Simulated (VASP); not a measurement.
# LiNbO3 (R3) in VASP: single point with LDA

Aim: the single point of LiNbO3 with LDA.

All numbers are computed with VASP 6.6.1; they aren't measurements. Logs are shortened: lines on timing, memory, paths and dates and some standing lists are left out, and cuts for length are marked.

### Step 1. The cell of the first run

Symmetry: R3, No. 146, trigonal system. Conventional cell: a = 5.124 Å, b = 5.124 Å, c = 26.661 Å, α = 90.00°, β = 90.00°, γ = 120.00°. Within 2.6 Å of Li (site symmetry 3) lie 3 O at 1.92 Å. Within 2.6 Å of Li (site symmetry 3) lie 3 O at 1.92 Å. Li (site symmetry 3) has 3 O at 1.92 Å within 2.6 Å. Within 2.6 Å of Li (site symmetry 3) lie 3 O at 1.92 Å. Nb (site symmetry 3) has 6 O at 1.97 Å within 2.6 Å. Nb (site symmetry 3) has 6 O at 1.89 to 1.97 Å within 2.5 Å. Within 2.6 Å of Nb (site symmetry 3) lie 6 O at 1.97 Å. Within 2.6 Å of Nb (site symmetry 3) lie 6 O at 1.97 Å.

### Step 2. Single point, LDA

INCAR

```
  PREC = Accurate
  ENCUT = 520
  EDIFF = 1E-6
  ISMEAR = 0
  SIGMA = 0.05
  LREAL = Auto
  LASPH = T
  NELM = 60
  ALGO = Normal
  ISIF = 2
  LWAVE = F
  LCHARG = F
  ISYM = 0
  NBANDS = 84
```

KPOINTS

```
regular mesh
0
Gamma
  5 5 3
```

POSCAR

```
LiNbO3
1.0
   -5.1240674056      0.0000000000      0.0000000000
   -2.5620337028     -4.4375725440      0.0000000000
   -2.5620337028     -1.4791908480      8.8868573106
Li Nb O
4 4 12
Direct
    0.3704286427      0.3704286427      0.8262140719
    0.8732417857      0.8732417857      0.3177746430
    0.1218352142      0.1218352142      0.5719943575
    0.6246483571      0.6246483571      0.0635549286
    0.4975384999      0.4975384999      0.4448845002
   -0.0052746430     -0.0052746430      0.9533239291
    0.2489450714      0.2489450714      0.1906647858
    0.7461319284      0.7461319284      0.6991042147
    0.2492141996      0.6246483571      0.0635549286
    0.7464010567      0.1218352142      0.5719943575
    0.0000825146      0.2492141996      0.0635549286
    0.4972693717      0.7464010567      0.5719943575
    0.6246483571      0.0000825146      0.0635549286
    0.1218352142      0.4972693717      0.5719943575
    0.2486759432      0.8732417857      0.3177746430
    0.7458628002      0.3704286427      0.8262140719
    0.4978076282      0.2486759432      0.3177746430
    0.9949944852      0.7458628002      0.8262140719
    0.8732417857      0.4978076282      0.3177746430
    0.3704286427      0.9949944852      0.8262140719
```

Potentials or basis: VASP PAW LDA potentials, release 64 (Li_sv, Nb_sv, O).

On the command line:

```console
> cat potpaw_LDA.64/Li_sv/POTCAR potpaw_LDA.64/Nb_sv/POTCAR potpaw_LDA.64/O/POTCAR > POTCAR
> mpirun -np 1 vasp_std > vasp.out
```

OUTCAR:

```text
PREC = Accurate
   ENCUT = 520
   EDIFF = 1E-6
   ISMEAR = 0
   LREAL = Auto
   LASPH = T
   NELM = 60
   ISIF = 2
   ISYM = 0

 ion  position               nearest neighbor table
   1  0.370  0.370  0.826-  16 1.92  20 1.92  18 1.92
   2  0.873  0.873  0.318-  15 1.92  17 1.92  19 1.92
   3  0.122  0.122  0.572-  10 1.92  12 1.92  14 1.92
   4  0.625  0.625  0.064-   9 1.92  11 1.92  13 1.92
   5  0.498  0.498  0.445-  17 1.97  15 1.97  14 1.97  19 1.97  10 1.97  12 1.97
   6  0.995  0.995  0.953-  11 1.89   9 1.89  13 1.89  20 1.97  16 1.97  18 1.97
   7  0.249  0.249  0.191-  15 1.97   9 1.97  19 1.97  13 1.97  17 1.97  11 1.97
   8  0.746  0.746  0.699-  12 1.97  16 1.97  20 1.97  14 1.97  18 1.97  10 1.97
   9  0.249  0.625  0.064-   6 1.89   4 1.92   7 1.97
  10  0.746  0.122  0.572-   3 1.92   8 1.97   5 1.97
  11  0.000  0.249  0.064-   6 1.89   4 1.92   7 1.97
  12  0.497  0.746  0.572-   3 1.92   8 1.97   5 1.97
  13  0.625  0.000  0.064-   6 1.89   4 1.92   7 1.97
  14  0.122  0.497  0.572-   3 1.92   8 1.97   5 1.97
  15  0.249  0.873  0.318-   2 1.92   7 1.97   5 1.97
  16  0.746  0.370  0.826-   1 1.92   8 1.97   6 1.97
  17  0.498  0.249  0.318-   2 1.92   5 1.97   7 1.97
  18  0.995  0.746  0.826-   1 1.92   8 1.97   6 1.97
  19  0.873  0.498  0.318-   2 1.92   7 1.97   5 1.97
  20  0.370  0.995  0.826-   1 1.92   6 1.97   8 1.97

IMPORTANT INFORMATION: All symmetrisations will be switched off!
NOSYMM: (Re-)initialisation of all symmetry stuff for point group C_1.

----------------------------------------------------------------------------------------

                                     Primitive cell

  volume of cell :     202.0731

  direct lattice vectors                    reciprocal lattice vectors
    -5.124067406  0.000000000  0.000000000    -0.195157464  0.112674214 -0.037508573
    -2.562033703 -4.437572544  0.000000000     0.000000000 -0.225348429 -0.037508573
    -2.562033703 -1.479190848  8.886857311     0.000000000  0.000000000  0.112525718

  length of vectors
     5.124067406  5.124067406  9.366336270     0.228448697  0.228448697  0.112525718

  position of ions in fractional coordinates (direct lattice)
     0.370428643  0.370428643  0.826214072
     0.873241786  0.873241786  0.317774643
     0.121835214  0.121835214  0.571994358
     0.624648357  0.624648357  0.063554929
     0.497538500  0.497538500  0.444884500
     0.994725357  0.994725357  0.953323929
[... 12 lines left out ...]
     0.873241786  0.497807628  0.317774643
     0.370428643  0.994994485  0.826214072

  ion indices of the primitive-cell ions
   primitive index   ion index
                 1           1
                 2           2
                 3           3
                 4           4
                 5           5
                 6           6
[... 12 lines left out ...]
                19          19
                20          20

----------------------------------------------------------------------------------------

 KPOINTS: regular mesh

Automatic generation of k-mesh.
 Grid dimensions read from file:
 generate k-points for:    5    5    3

 Generating k-lattice:

  Cartesian coordinates                     Fractional coordinates (reciprocal lattice)
    -0.039031493  0.022534843 -0.007501715     0.200000000 -0.000000000 -0.000000000
     0.000000000 -0.045069686 -0.007501715     0.000000000  0.200000000  0.000000000
     0.000000000  0.000000000  0.037508573     0.000000000  0.000000000  0.333333333

  Length of vectors
     0.045689739  0.045689739  0.037508573

  Shift w.r.t. Gamma in fractional coordinates (k-lattice)
     0.000000000  0.000000000  0.000000000

 -----------------------------------------------------------------------------
|                                                                             |
|           W    W    AA    RRRRR   N    N  II  N    N   GGGG   !!!           |
|           W    W   A  A   R    R  NN   N  II  NN   N  G    G  !!!           |
|           W    W  A    A  R    R  N N  N  II  N N  N  G       !!!           |
|           W WW W  AAAAAA  RRRRR   N  N N  II  N  N N  G  GGG   !            |
|           WW  WW  A    A  R   R   N   NN  II  N   NN  G    G                |
|           W    W  A    A  R    R  N    N  II  N    N   GGGG   !!!           |
|                                                                             |
|     Your reciprocal lattice and k-lattice belong to different lattice       |
|     classes:                                                                |
|                                                                             |
|        The reciprocal lattice is rhombohedral (trigonal),                   |
|        whereas your k-lattice is base-centered monoclinic.                  |
|                                                                             |
|     Results are often still useful ...                                      |
|                                                                             |
 -----------------------------------------------------------------------------

 WARNING: IBZKPT: internal override: KBLOWUP is changed to .FALSE.
      ... skipping the blow-up phase ...

 Subroutine IBZKPT returns following result:
 ===========================================

 Found     38 irreducible k-points:

 Following reciprocal coordinates:
            Coordinates               Weight
  0.000000  0.000000  0.000000      1.000000
  0.200000  0.000000  0.000000      2.000000
  0.400000  0.000000  0.000000      2.000000
  0.000000  0.200000 -0.000000      2.000000
  0.200000  0.200000  0.000000      2.000000
  0.400000  0.200000  0.000000      2.000000
[... 16 lines left out ...]
 -0.200000  0.200000  0.333333      2.000000
  0.000000  0.400000  0.333333      2.000000
 [... further k-points ...]
   k-points           NKPTS =     38   k-points in BZ     NKDIM =     38   number of bands    NBANDS=     84
   number of dos      NEDOS =    301   number of ions     NIONS =     20
   total plane-waves  NPLWV = 112000
   dimension x,y,z NGX =    40 NGY =   40 NGZ =   70
   dimension x,y,z NGXF=    80 NGYF=   80 NGZF=  140
   ions per type =               4   4  12
   NGX,Y,Z   is equivalent  to a cutoff of  12.98, 12.98, 12.42 a.u.
   NGXF,Y,Z  is equivalent  to a cutoff of  25.96, 25.96, 24.85 a.u.
 SYSTEM =  unknown system
   PREC   = accura    normal or accurate (medium, high low for compatibility)
   ISTART =      0    job   : 0-new  1-cont  2-samecut
   ICHARG =      2    charge: 1-file 2-atom 10-const
   ISPIN  =      1    spin polarized calculation?
   LNONCOLLINEAR =      F non collinear calculations
   LSORBIT =      F    spin-orbit coupling
   LASPH  =      T    aspherical Exc in radial PAW
   ENCUT  =  520.0 eV  38.22 Ry    6.18 a.u.   9.53  9.53 17.42*2*pi/ulx,y,z
   NELM   =     60;   NELMIN=  2; NELMDL= -5     # of ELM steps
   EDIFF  = 0.1E-05   stopping-criterion for ELM
   LREAL  =      T    real-space projection
   EDIFFG = 0.1E-04   stopping-criterion for IOM
   NSW    =      0    number of steps for IOM
   IBRION =     -1    ionic relax: 0-MD 1-quasi-New 2-CG
   NFREE  =      0    steps in history (QN), initial steepest desc. (CG)
   ISIF   =      2    stress and relaxation
   ISYM   =      0    0-nonsym 1-usesym 2-fastsym
   POTIM  = 0.5000    time-step for ionic-motion
   TEBEG  =    0.0;   TEEND  =   0.0 temperature during run
   PSTRESS=    0.0 pullay stress
   NELECT =     136.0000    total number of electrons
   NUPDOWN=      -1.0000    fix difference up-down
   EMIN   =  10.00;   EMAX   =-10.00  energy-range for DOS
   EFERMI =   0.00;   METHOD = LEGACY
   ISMEAR =     0;   SIGMA  =   0.05  broadening in eV -4-tet -1-fermi 0-gaus
   EFERMI_NEDOS =   21; number of points for ismear=-14 and -15
   IALGO  =     38    algorithm
   IMIX   =      4    mixing-type and parameters
     AMIX     =   0.40;   BMIX     =  1.00
     AMIX_MAG =   1.60;   BMIX_MAG =  1.00
  volume/ion in A,a.u.               =      10.10        68.18
  Fermi-wavevector in a.u.,A,eV,Ry     =   1.434669  2.711131 28.004523  2.058274
  Thomas-Fermi vector in A             =   2.554052
   LORBIT       =      0    0 simple, 1 ext, 2 COOP (PROOUT), +10 PAW based schemes
   GGA     = CA    functional components
   LHFCALC =     F    Hartree Fock is set to
   AEXX    =    0.0000 exact exchange contribution
   IVDW    =     0    specifies the selected vdW correction
   LEPSILON=     F    determine dielectric tensor
   LRPA    =     F    only Hartree local field effects (RPA)
 non-spin polarized calculation
 Gauss-broadening in eV      SIGMA  =   0.05
  energy-cutoff  :      520.00
  volume of cell :      202.07
 maximum number of plane-waves:      5511
 NGX is ok and might be reduce to    40
   NGX = 19   NGY = 19   NGZ = 35

 number of electron     136.0000007 magnetization

 Free energy of the ion-electron system (eV)
  ---------------------------------------------------
  ext. energy  EPLUGINS =         0.00000000
  ---------------------------------------------------
  free energy    TOTEN  =      -174.38867418 eV

  energy without entropy =     -174.38867418  energy(sigma->0) =     -174.38867418

 E-fermi :   4.2996     XC(G=0): -11.5927

 val. band max:        4.0015455793   @ k =   0.0000   0.0000   0.3333
 cond. band min:       6.6274970825   @ k =   0.0000  -0.4000   0.3333
 fundamental gap:      2.6259515032
 Fermi energy:         4.2995701608

 k-point     1 :       0.0000    0.0000    0.0000
  band No.  band energies     occupation
      1     -50.1838      2.00000
      2     -49.9869      2.00000
      3     -49.7914      2.00000
      4     -49.6941      2.00000
      5     -37.8080      2.00000
      6     -37.7478      2.00000
[... 72 lines left out ...]
     79       9.0296      0.00000
[... 1908 lines left out ...]
     79       9.3362      0.00000
     80       9.5784      0.00000

 [... further k-points ...]

 [bands above 80 left out]

------------------------ aborting loop because EDIFF is reached ----------------------------------------

  FORCE on cell =-STRESS in cart. coord.  units (eV):
  Direction    XX          YY          ZZ          XY          YZ          ZX
  --------------------------------------------------------------------------------------
  -------------------------------------------------------------------------------------
  Total        4.7125111      4.7319687      7.1257266     -0.0188329     -0.0011272     -0.0026882
  in kB       37.3640945     37.5183682     56.4977600     -0.1493207     -0.0089372     -0.0213138
  external PRESSURE =      43.7934076 kB  Pullay stress =       0.0000000 kB

 VOLUME and BASIS-vectors are now :
 -----------------------------------------------------------------------------
  energy-cutoff  :      520.00
  volume of cell :      202.07
      direct lattice vectors                 reciprocal lattice vectors
    -5.124067406  0.000000000  0.000000000    -0.195157464  0.112674214 -0.037508573
    -2.562033703 -4.437572544  0.000000000     0.000000000 -0.225348429 -0.037508573
    -2.562033703 -1.479190848  8.886857311     0.000000000  0.000000000  0.112525718

 POSITION                                       TOTAL-FORCE (eV/Angst)
 -----------------------------------------------------------------------------------
     -4.96394     -2.86593      7.34245         0.002872      0.001734     -0.078573
     -7.52597     -4.34512      2.82402        -0.004423     -0.001956      0.210231
     -2.40191     -1.38674      5.08323         0.000346     -0.001775      0.086818
     -4.96394     -2.86593      0.56480        -0.000198     -0.000052     -0.156306
     -4.96394     -2.86593      3.95363        -0.001348     -0.000603      0.804682
    -10.08801     -5.82431      8.47205        -0.000744     -0.000331     -2.638182
[... 12 lines left out ...]
     -6.56410     -2.67911      2.82402        -0.179327      0.084989     -0.274000
     -6.56410     -5.63749      7.34245        -0.458956      0.194628     -0.617515
 -----------------------------------------------------------------------------------
    total drift:                                0.019156      0.007633     -0.008538

  FREE ENERGIE OF THE ION-ELECTRON SYSTEM (eV)
  ---------------------------------------------------
  free  energy   TOTEN  =      -174.3886741843 eV

  energy  without entropy=     -174.3886741843  energy(sigma->0) =     -174.38867418
```

Wall time 21 min (1 thread of Intel Xeon Platinum 8488C (Sapphire Rapids), shared host); peak memory 0.51 GiB.

Results:

```yaml
Free_energy: -174.3887 eV
Largest_force: 2.638 eV/Å
Band_gap_on_the_k_mesh: 2.63 eV
```

Forces in eV/Å, atoms in the order of the input:
```
Li   0.003  0.002 -0.079
Li  -0.004 -0.002  0.210
Li   0.000 -0.002  0.087
Li   0.000  0.000 -0.156
Nb  -0.001 -0.001  0.805
Nb  -0.001  0.000 -2.638
Nb  -0.001  0.000  0.941
Nb  -0.001  0.000  0.642
O   -0.520  1.238  1.258
O   -0.009 -0.215 -0.302
O   -0.811 -1.068  1.258
O    0.195  0.101 -0.303
O    1.333 -0.169  1.258
O   -0.179  0.119 -0.303
O    0.013 -0.200 -0.275
O    0.060 -0.494 -0.619
O    0.162  0.112 -0.275
O    0.399  0.300 -0.618
O   -0.179  0.085 -0.274
O   -0.459  0.195 -0.618
```

Levels at points of the mesh, in eV from the valence-band top:
| k point | band 64 | band 65 | band 66 | band 67 | band 68 | band 69 | band 70 | band 71 | band 72 | band 73 |
| --- | --- | --- | --- | --- | --- | --- | --- | --- | --- | --- |
| (0.00, 0.00, 0.00) | -0.25 | -0.25 | -0.09 | -0.09 | -0.03 | 2.64 | 2.64 | 2.76 | 4.18 | 4.34 |

Caveat: the cutoff is under 1.25 times the usual one of these potentials, so pressure, stress and relaxed cells hold a basis-set (Pulay) error; forces of over 1 eV/Å act on the atoms, so gaps and moduli don't describe the material at rest. A k mesh can miss the band edges.
